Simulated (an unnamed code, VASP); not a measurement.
## One calculation of MoS2, two programs

```
Mo S
1.0
     3.08835    0.00000    0.00000
    -1.54418    2.75731    0.00000
     0.00000    0.00000   30.57252
Mo S
1 2
Direct
  0.33436 0.66872 0.29438
  0.66615 0.33231 0.34566
  0.66615 0.33231 0.24310
```

Change from the starting cell: uniaxial_x strain -3.0%.

Alike in both runs: task single point; functional HSE06; k mesh 6 × 6 × 1; no spin polarisation.

```csv
,VASP,unnamed code
version,VASP 6.6.1,unnamed code
potentials or method,"VASP PAW PBE potentials, release 64 (Mo_sv, S)","plane waves, PAW"
plane-wave cutoff (eV),520,420
occupations,"gaussian, width 0.01 eV",fixed
valence electrons in the cell,26,26
```

```csv
,VASP,unnamed code,unnamed code less VASP
gap on the k mesh at the Fermi level (eV),2.33,2.33,-0.002
rms of the force components (eV/Å),0.167,0.153,-0.0135
```

Atom by atom the forces differ by 0.013 eV/Å (rms over components). The unnamed code's warnings: stress exchange threshold loose, stress scf threshold loose.

Time and hardware:

|  | VASP | unnamed code |
| --- | --- | --- |
| wall time | not given | 19 s |
| run on | 1 core | 2 threads |
| processor | virtual AMD Turin | AMD EPYC 7R13 (Zen 3) |
| GPUs | none | 1 NVIDIA H100 GPU |
| launch command | `mpirun -np 1 vasp_std > vasp.out` | not recorded |

Each time is that of a single run on a host shared with other jobs, which can slow it. A run may also have computed things that aren't shown. The unnamed code was a development build.
